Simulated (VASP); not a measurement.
The system is Mn3Sb.

```xyz
4
Lattice="4.0017 0.0000 0.0000 0.0000 4.0017 0.0000 0.0000 0.0000 4.0017" Properties=species:S:1:pos:R:3 pbc="T T T"
Mn    0.0000    2.0008    2.0008
Mn    2.0008    0.0000    2.0008
Mn    2.0008    2.0008    0.0000
Sb    0.0000    0.0000    0.0000
```

- Program: VASP 6.6.1
- Task: relaxation of cell and atoms
- Functional: PBEsol
- Potentials or basis: VASP PAW PBE potentials, release 64 (Mn_pv, Sb)
- Cutoff: 600 eV
- k mesh: 6 × 6 × 6
- Occupations: gaussian, width 0.1 eV
- Spin: collinear spin
- Starting moments: [2.98, 2.98, 2.98, -0.17] μB

At the start: pressure -14.6 GPa; volume 16.02 Å³/atom.

Q: How do energy, volume and symmetry change on relaxing?

A: Over 5 steps the energy falls by 220.6 meV/atom and the volume is 13.28 Å³/atom (-17.1 %); space group Pm-3m (No. 221, to 0.1 Å) before and after; moment 6.02 μB per cell.

Step by step:
```csv
step,energy change (eV),largest force (eV/Å),pressure (GPa),volume (Å³)
1,0.0000,0.0000,-14.64,64.08
2,-0.8484,0.0000,6.70,51.44
3,-0.8809,0.0000,1.40,52.75
4,-0.8807,0.0000,-1.44,53.53
5,-0.8825,0.0000,-0.02,53.13
```

Final structure:
```xyz
4
Lattice="3.7593 0.0000 0.0000 0.0000 3.7593 0.0000 0.0000 0.0000 3.7593" Properties=species:S:1:pos:R:3 pbc="T T T"
Mn    0.0000    1.8796    1.8796
Mn    1.8796    0.0000    1.8796
Mn    1.8796    1.8796    0.0000
Sb    0.0000    0.0000    0.0000
```

Caveat: the volume moved by over 15 % at a fixed basis, so the end points are rough; the PAW data sets were made with another functional, which shifts forces and pressure a little.

Cost: the PBEsol cell relaxation behind this (4 atoms in its input) took 7.9 min on one MPI rank of Intel Xeon Platinum 8259CL (Skylake/Cascade Lake). Launch command: `mpirun -np 1 vasp_std > vasp.out`. The host was shared with other jobs.
